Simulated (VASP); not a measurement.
Runs of VASP 6.6.1 on GaP. The structure is that of space group F-43m (No. 216), or close to it. The cells are those of the table. 

```tsv
task	level	cell	cutoff (eV)	gap on the mesh (eV)	pressure (GPa)	relaxed volume (Å³/atom)
single point	RPBE	a = 3.928 Å, angles 60.0°, 2 atoms	500	1.49	-0.1	-
relaxation of cell and atoms	r2SCAN+D4	relaxed from a = 3.854 Å, angles 60.0°, 2 atoms	550	1.88	0.0	(b)
relaxation of cell and atoms	PBE+D3(BJ)	relaxed from a = 3.854 Å, angles 60.0°, 2 atoms	500	1.65	0.0	(a)
single point	r2SCAN+D4	a = 3.840 Å, angles 60.0°, 2 atoms	550	1.89	-0.1	-
```

Alike in all rows: potentials or basis VASP PAW PBE potentials, release 64 (Ga_d, P); no spin polarisation; k mesh 6 × 6 × 6; smearing gaussian 0.01 eV.

Question: Fill in the values left out.

Answer: (a) 20.18; (b) 20.00.

Caveats: the PAW data sets were made with another functional, which shifts forces and pressure a little (at least some runs).

A k mesh can miss the band edges, and the runs leave out spin-orbit coupling on Ga.

Wall time of the runs with 2 atoms in the input: PBE+D3(BJ) cell relaxation, 18 s; RPBE single point, 21 s; r2SCAN+D4 single point, 59 s; r2SCAN+D4 cell relaxation, 4.7 min. They ran on one MPI rank of various AMD EPYC and Intel Xeon processors. This isn't a like-for-like benchmark. The hosts were shared, so the times are rough.
